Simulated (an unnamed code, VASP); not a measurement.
**W6Cl: VASP beside the unnamed code**

```xyz
7
Lattice="6.1664 0.0000 0.0000 -3.0832 5.3403 0.0000 0.0000 0.0000 4.0318" Properties=species:S:1:pos:R:3 pbc="T T T"
W     3.0832    0.0000    2.0159
W    -1.5416    2.6701    2.0159
W     1.5416    2.6701    2.0159
W     0.0000    3.5602    2.0159
W     3.0832    1.7801    2.0159
W     0.0000    0.0000    2.0159
Cl    0.0000    0.0000    0.0000
```

Alike in both runs: task relaxation of cell and atoms; functional PBE; k mesh 3 × 3 × 4; occupations gaussian, width 0.2 eV; no spin polarisation.

|  | VASP | unnamed code |
| --- | --- | --- |
| version | VASP 6.6.1 | unnamed code |
| potentials or method | VASP PAW PBE potentials, release 64 (W_sv, Cl), cutoff 600 eV | scalar-relativistic, plane waves, PAW |
| valence electrons in the cell | 91 | 91 |

|  | VASP | unnamed code | unnamed code less VASP |
| --- | --- | --- | --- |
| gap on the k mesh at the Fermi level, each at its own relaxed structure (eV) | none | none | - |
| relaxed volume (Å³/atom) | 34.08 | 33.75 | -0.325 |
| relaxed cell length with the largest relative difference (Å) | 8.062 | 8.023 | -0.0392 |

A gap of «none» marks a metal or a gap that the smearing closes.

The k mesh is coarse, so the values compare programs but aren't converged. Neither program's run includes spin-orbit coupling. Noted on VASP's run: the volume moved by over 15 %.

How long it took:

|  | VASP | unnamed code |
| --- | --- | --- |
| wall time | not given | 33 s |
| run on | 1 core | 1 thread |
| processor | Intel Xeon 6975P-C (Granite Rapids) | Intel Xeon 6975P-C (Granite Rapids) |
| launch command | `mpirun -np 1 vasp_std > vasp.out` | `dft run input.yaml --threads 1 --pin off --max-ram 2560MiB --backend cpu --events-out ev --progress --plain --runs-dir out` |

Each run was timed once on a shared host, so it is rough. The unnamed code's time covers its whole relaxation, of 12 steps. The unnamed code was a development build. These times show the scale of the cost.
